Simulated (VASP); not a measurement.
The system is Pt.

```
Pt
1.0
     2.81580    0.00000    0.00000
    -1.40790    2.43855    0.00000
     0.00000    0.00000    4.56159
Pt
2
Direct
  0.33333 0.66667 0.25000
  0.66667 0.33333 0.75000
```

This isn't the form of Pt at room conditions, which is fcc.

* Program: VASP 6.6.1
* Task: relaxation of cell and atoms
* Functional: PBE
* Potentials or basis: VASP PAW PBE potentials, release 64 (Pt)
* Cutoff: 500 eV
* k mesh: 18 × 18 × 10
* Occupations: fermi-dirac, width 0.05 eV
* Spin: no spin polarisation

At the start: pressure 0.9 GPa; volume 15.66 Å³/atom.

**Question.** How do energy, volume and symmetry change on relaxing?

**Answer.** Over 8 steps the energy falls by 21.7 meV/atom and the volume is 15.73 Å³/atom (+0.4 %); space group P6_3/mmc (No. 194, to 0.1 Å) before and after.

The path:
```
step  energy change (eV)  largest force (eV/Å)  pressure (GPa)  volume (Å³)
   1              0.0000                0.0000            0.95        31.32
   2             -0.0341                0.0000           -2.35        31.73
   3             -0.0380                0.0000           -3.37        31.89
   4             -0.0162                0.0000            7.05        30.72
   5             -0.0432                0.0000           -0.44        31.52
   6             -0.0433                0.0000           -0.38        31.52
   7             -0.0435                0.0000            0.08        31.44
   8             -0.0435                0.0000            0.00        31.46
```

Final structure:
```
Pt
1.0
     2.75879    0.00000    0.00000
    -1.37940    2.38919    0.00000
     0.00000    0.00000    4.77227
Pt
2
Direct
  0.33333 0.66667 0.25000
  0.66667 0.33333 0.75000
```

Timing: the PBE cell relaxation behind this (2 atoms in its input) took 3.7 min on one MPI rank of Intel Xeon 8481C. Command: `mpirun -np 1 vasp_std > vasp.out`. The host was shared with other jobs, which can slow a run.
